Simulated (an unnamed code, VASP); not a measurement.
**One calculation of Y, two programs**

```
Y
1.0
     0.00000    3.94006    3.94006
     3.94006    0.00000    3.94006
     3.94006    3.94006    0.00000
Y
2
Direct
  0.12500 0.12500 0.12500
  0.87500 0.87500 0.87500
```

Alike in both runs: task single point; functional BLYP; k mesh 8 × 8 × 8; occupations fermi-dirac, width 0.1 eV; no spin polarisation.

```csv
,VASP,unnamed code
version,VASP 6.6.1,unnamed code
potentials or method,"VASP PAW PBE potentials, release 64 (Y_sv)","plane waves (420 eV) with PAW, scalar-relativistic"
plane-wave cutoff (eV),520,420
valence electrons in the cell,22,22
```

```csv
,VASP,unnamed code,unnamed code less VASP
pressure (GPa),-0.4,-0.3,+0.02
```

VASP's potentials were made for PBE, not for BLYP.

Time and hardware:

|  | VASP | unnamed code |
| --- | --- | --- |
| wall time | not given | 1.6 s |
| run on | 1 core | 2 threads |
| processor | Intel Xeon 6975P-C (Granite Rapids) | Arm Neoverse V2 |
| launch command | `mpirun -np 1 vasp_std > vasp.out` | not recorded |

Each run was timed once on a host shared with other jobs, which can slow it. A run may also have computed things that aren't shown. The unnamed code was a development build. These times show the scale of the cost.
